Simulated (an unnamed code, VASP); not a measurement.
# TiSe in VASP and in the unnamed code

```xyz
2
Lattice="0.0000 3.1030 3.1030 3.1030 0.0000 3.1030 3.1030 3.1030 0.0000" Properties=species:S:1:pos:R:3 pbc="T T T"
Ti    0.0000    0.0000    0.0000
Se    1.5515    1.5515    1.5515
```

Alike in both runs: task single point; functional r2SCAN; k mesh 5 × 5 × 5; occupations gaussian, width 0.05 eV; collinear spin.

|  | VASP | unnamed code |
| --- | --- | --- |
| version | VASP 6.6.1 | unnamed code |
| potentials or method | VASP PAW PBE potentials, release 64 (Ti_sv, Se) | scalar-relativistic, plane waves, PAW |
| plane-wave cutoff (eV) | 550 | 500 |
| valence electrons in the cell | 18 | 28 |

```tsv
	VASP	unnamed code	unnamed code less VASP
gap on the k mesh at the Fermi level (eV)	none	none	-
pressure (GPa)	-11.3	-7.4	+3.86
traceless stress, the component that is largest in VASP (GPa)	0.00	0.28	+0.278
net moment per atom (μB)	0.00	0.06	+0.064
size of the moment on the site where the two differ most (μB)	0.00	0.09	+0.087
```

VASP's potentials were made for PBE, not for r2SCAN. Site moments also hang on the region over which each program counts them. A gap of «none» marks a metal or a gap that the smearing closes. With one functional, cell and mesh, what is left measures potentials, basis and numerics. VASP's potentials hold 18 valence electrons a cell and the unnamed code's 28, so a difference there can come from the potentials and not from the codes. The unnamed code's warnings: specified occupation not kept, stability check not made, symmetry narrowed by occupation matrices.

How long it took:

|  | VASP | unnamed code |
| --- | --- | --- |
| wall time | not given | 275 s |
| run on | 1 core | 2 threads |
| processor | Intel Xeon 8259CL | Arm Neoverse N1 |
| launch command | `mpirun -np 1 vasp_std > vasp.out` | `dft run input.yaml --threads 2 --pin off --max-ram 3072MiB --backend cpu --events-out ev --progress --plain --runs-dir out` |

Each time is that of a single run on a shared host, so it is rough. A time includes anything else that the run computed. The unnamed code was a development build. These times show the scale of the cost.
